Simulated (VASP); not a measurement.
Set up this calculation in VASP 6.6.1, as the native input.

```yaml
Task: relaxation of cell and atoms
Functional: PBE
Potentials_or_basis: VASP PAW PBE potentials, release 64 (Si, P)
Cutoff: 500 eV
k_mesh: 6 × 6 × 6
Occupations: gaussian, width 0.2 eV
Spin: no spin polarisation
Dipole_correction: no
Further_INCAR_settings: ALGO = Normal; EDIFF = 1e-07; IBRION = 2; EDIFFG = -0.08; NSW = 36; ISIF = 3
```

The structure of Si2P lies in POSCAR:

```
Si2P
1.0
    2.1445985500     -2.9251641000      0.0000000000
    2.1445985500      2.9251641000      0.0000000000
    0.0000000000      0.0000000000      3.5859003700
Si P
2 1
Direct
    0.1030810500      0.8969189500      0.5000000000
    0.8969189500      0.1030810500      0.5000000000
    0.5000000000      0.5000000000      0.0000000000
```

The cell was generated, and may not be a known phase.

One way to write it, as run:

INCAR

```
SYSTEM = Si2P
PREC = Accurate
ENCUT = 500
EDIFF = 1E-7
ISMEAR = 0
SIGMA = 0.2
LREAL = .FALSE.
LASPH = .TRUE.
NELM = 120
ALGO = Normal
ISIF = 3
LWAVE = .FALSE.
LCHARG = .FALSE.
GGA = PE
IBRION = 2
NSW = 36
EDIFFG = -0.08
GGA_COMPAT = .FALSE.
NELMIN = 4
```

KPOINTS

```
Automatic mesh
0
G
  6 6 6
  0 0 0
```

Potentials or basis: VASP PAW PBE potentials, release 64 (Si, P).

Launch:

```bash
$ cat potpaw_PBE.64/Si/POTCAR potpaw_PBE.64/P/POTCAR > POTCAR
$ mpirun -np 1 vasp_std > vasp.out
```

It gave:

```yaml
Relaxed_volume: 20.30 Å³/atom
Relaxed_cell: a = 4.390 Å, b = 4.390 Å, c = 3.433 Å, α = 90.00°, β = 90.00°, γ = 112.98°
Space_group_after_relaxing_to_0.1_Å: Cmmm (No. 65)
Pressure_after_relaxing: 0.1 GPa
Largest_force_after_relaxing: 0.052 eV/Å
Band_gap_on_the_k_mesh: zero (an odd number of electrons rules out a gap without spin polarisation)
```

Caveat: the volume moved by over 15 % at a fixed basis, so the end points are rough; an odd number of electrons without spin polarisation forces a metal; a magnetic or distorted state may lie lower; the relaxation stopped at a loose force limit of 0.08 eV/Å, so its end isn't a converged minimum.

It took 14 min on 1 thread of Intel Xeon 8481C (shared host), peak memory 0.17 GiB.
